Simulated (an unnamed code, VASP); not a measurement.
TaF3: VASP beside the unnamed code

File INCAR:

```
ALGO     = Normal         # electronic algorithm
EDIFF    = 1E-7           # SCF threshold, eV
EDIFFG   = -0.04          # ionic threshold
ENCUT    = 600            # plane-wave cutoff, eV
GGA      = PE             # functional
IBRION   = 2              # ionic algorithm
ISIF     = 3              # what is computed and relaxed
ISMEAR   = 0              # smearing method
ISPIN    = 2              # spin polarisation
LASPH    = T              # aspherical terms in the spheres
LCHARG   = F              # write CHGCAR
LMAXMIX  = 4              # l up to which the mixer works
LORBIT   = 11             # projections on sites
LREAL    = F              # projectors in reciprocal space
LWAVE    = F              # write WAVECAR
MAGMOM   = 1 0 0 0        # initial moments
NELM     = 150            # most SCF steps
NSW      = 90             # ionic steps
PREC     = Accurate       # precision mode
SIGMA    = 0.1            # smearing width, eV
```

Contents of KPOINTS:

```
k-points
0
Gamma
  6 6 4
```

Contents of POSCAR:

```
TaF3
1.0
    3.5535676200      0.0000000000      0.0000000000
    0.0000000000      3.5535676200      0.0000000000
    0.0000000000      0.0000000000      4.0404000800
Ta F
1 3
Direct
    0.5000000000      0.5000000000      0.5000000000
    0.0000000000      0.5000000000      0.7410496800
    0.5000000000      0.0000000000      0.2589503200
    0.5000000000      0.5000000000      0.0000000000
```

Input for the unnamed code:

```yaml
crystal:
  lattice:
    - [3.55356762, 0.0, 0.0]
    - [0.0, 3.55356762, 0.0]
    - [0.0, 0.0, 4.04040008]
  atoms:
    - { symbol: Ta, position: [0.5, 0.5, 0.5], spin: 1.0 }
    - { symbol: F, position: [0.0, 0.5, 0.74104968] }
    - { symbol: F, position: [0.5, 0.0, 0.25895032] }
    - { symbol: F, position: [0.5, 0.5, 0.0] }
basis:
  ecutwfc: 420
kpoints:
  mp_grid: { grid: [6, 6, 4] }
hamiltonian:
  xc: pbe
scf:
  occupations: { method: gaussian, width: 0.1 }
  lower_state_search: "off"
output:
  forces: true
  stress: true
  eigenvalues: true
  populations: true
magnetization:
  spin_polarized: true
relax:
  adjacent_minimum: "off"
  f_tol: 0.04
  max_steps: 70
  cell: { stress_tol: 0.4 }
```

Alike in both runs: task relaxation of cell and atoms; functional PBE; k mesh 6 × 6 × 4; occupations gaussian, width 0.1 eV; collinear spin.

|  | VASP | unnamed code |
| --- | --- | --- |
| version | VASP 6.6.1 | unnamed code |
| potentials or method | VASP PAW PBE potentials, release 64 (Ta_pv, F), cutoff 600 eV | scalar-relativistic, plane waves, PAW |
| valence electrons in the cell | 32 | 34 |

The unnamed code gave:

| Property | Result |
| --- | --- |
| gap on the k mesh at the Fermi level, each at its own relaxed structure (eV) | none |
| net moment per atom (μB) | 0.50 |
| size of the moment on the site where the two differ most (μB) | 0.89 |
| relaxed volume (Å³/atom) | 18.07 |
| relaxed length of the cell vector where the two differ most in proportion (Å) | 4.164 |

Problem. Which values does VASP return?

Solution. gap on the k mesh at the Fermi level, each at its own relaxed structure (eV): none; net moment per atom (μB): 0.50; size of the moment on the site where the two differ most (μB): 1.54; relaxed volume (Å³/atom): 17.88; relaxed length of the cell vector where the two differ most in proportion (Å): 4.142.

Site moments also hang on the region over which each program counts them. A gap of «none» marks a metal or a gap that the smearing closes. VASP's potentials hold 32 valence electrons a cell and the unnamed code's 34, so a difference there can come from the potentials and not from the codes.

The k mesh is coarse, so the values compare programs but aren't converged. Neither program's run includes spin-orbit coupling. Noted on VASP's run: the volume moved by over 15 %.

Cost of the runs:

- unnamed code: 53 s of wall time on 1 thread of an Intel Xeon 6975P-C (Granite Rapids), started by `dft run input.yaml --threads 1 --pin off --max-ram 2560MiB --backend cpu --events-out ev --progress --plain --runs-dir out`.

Each time is that of a single run on a shared host, so it is rough. The unnamed code's time covers its whole relaxation, of 12 steps. The unnamed code was a development build. These times show the scale of the cost.
